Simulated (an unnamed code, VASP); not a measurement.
# GaNi: VASP beside the unnamed code

```
CELL_PARAMETERS angstrom
2.88600 0.00000 0.00000
0.00000 2.88600 0.00000
0.00000 0.00000 2.88600
ATOMIC_POSITIONS crystal
Ga 0.00227 0.01329 0.99983
Ni 0.52443 0.50790 0.50061
```

Alike in both runs: task single point; functional LDA; k mesh 7 × 7 × 7; occupations fermi-dirac, width 0.1 eV; collinear spin.

|  | VASP | unnamed code |
| --- | --- | --- |
| version | VASP 6.6.1 | unnamed code |
| potentials or method | VASP PAW LDA potentials, release 64 (Ga_d, Ni), cutoff 520 eV | plane waves, PAW |
| valence electrons in the cell | 23 | 31 |

|  | VASP | unnamed code | unnamed code less VASP |
| --- | --- | --- | --- |
| pressure (GPa) | -7.3 | -7.8 | -0.45 |
| traceless stress, the component that is largest in VASP (GPa) | -0.16 | -0.15 | +0.004 |
| rms of the force components (eV/Å) | 0.168 | 0.164 | -0.0040 |
| net moment per atom (μB) | 0.00 | 0.00 | 0.000 |

LDA's correlation is that of Perdew and Zunger in VASP and of Perdew and Wang (1992) in the unnamed code. Atom by atom the forces differ by 0.004 eV/Å (rms over components). VASP's potentials hold 23 valence electrons a cell and the unnamed code's 31, so a difference there can come from the potentials and not from the codes. The unnamed code's warnings: seeded moment not kept, stress scf threshold loose.

Cost of the runs:

|  | VASP | unnamed code |
| --- | --- | --- |
| wall time | not given | 37 s |
| run on | 1 core | 1 thread |
| processor | Intel Xeon 6975P-C (Granite Rapids) | Arm Neoverse V1 |
| launch command | `mpirun -np 1 vasp_std > vasp.out` | not recorded |

Each time is that of a single run on a host shared with other jobs, which can slow it. A run may also have computed things that aren't shown. The unnamed code was a development build.
